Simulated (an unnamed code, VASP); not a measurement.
ZnCdO: VASP beside the unnamed code

```xyz
6
Lattice="3.1795 0.0000 0.0000 0.0000 5.5318 0.0000 0.0000 0.0000 5.4935" Properties=species:S:1:pos:R:3 pbc="T T T"
Zn    1.5898    3.2848    4.9372
Zn    0.0000    2.2469    2.1904
Cd    0.0000    0.1856    4.6290
Cd    1.5898    5.3461    1.8822
O     0.0000    2.4264    4.1682
O     1.5898    3.1054    1.4214
```

Change from the starting cell: the structure that the rattled cell fell into.

Alike in both runs: task single point; functional PBE; k mesh 6 × 4 × 4; occupations gaussian, width 0.1 eV; collinear spin.

```csv
,VASP,unnamed code
version,VASP 6.6.1,unnamed code
potentials or method,"VASP PAW PBE potentials, release 64 (Zn, Cd, O), cutoff 520 eV","scalar-relativistic, plane waves, PAW"
valence electrons in the cell,60,76
```

The unnamed code gave:

- gap on the k mesh at the Fermi level (eV): none
- pressure (GPa): 0.5
- traceless stress, the component that is largest in VASP (GPa): 1.15
- rms of the force components (eV/Å): 0.069
- net moment per atom (μB): 0.00

Task: What did VASP give for the same quantities?

Result: gap on the k mesh at the Fermi level (eV): none; pressure (GPa): 1.1; traceless stress, the component that is largest in VASP (GPa): 1.11; rms of the force components (eV/Å): 0.092; net moment per atom (μB): 0.00.

Atom by atom the forces differ by 0.024 eV/Å (rms over components). A gap of «none» marks a metal or a gap that the smearing closes. With one functional, cell and mesh, what is left measures potentials, basis and numerics. VASP's potentials hold 60 valence electrons a cell and the unnamed code's 76, so a difference there can come from the potentials and not from the codes. The unnamed code's warnings: seeded moment not kept.

Time and hardware:

- unnamed code: 46 s of wall time on 1 thread of an Intel Xeon at 2.7 GHz, started by `dft run input.yaml --threads 1 --pin off --max-ram 2560MiB --backend cpu --events-out ev --progress --plain --runs-dir out`.

Each run was timed once on a host shared with other jobs, which can slow it. A run may also have computed things that aren't shown. The unnamed code was a development build.
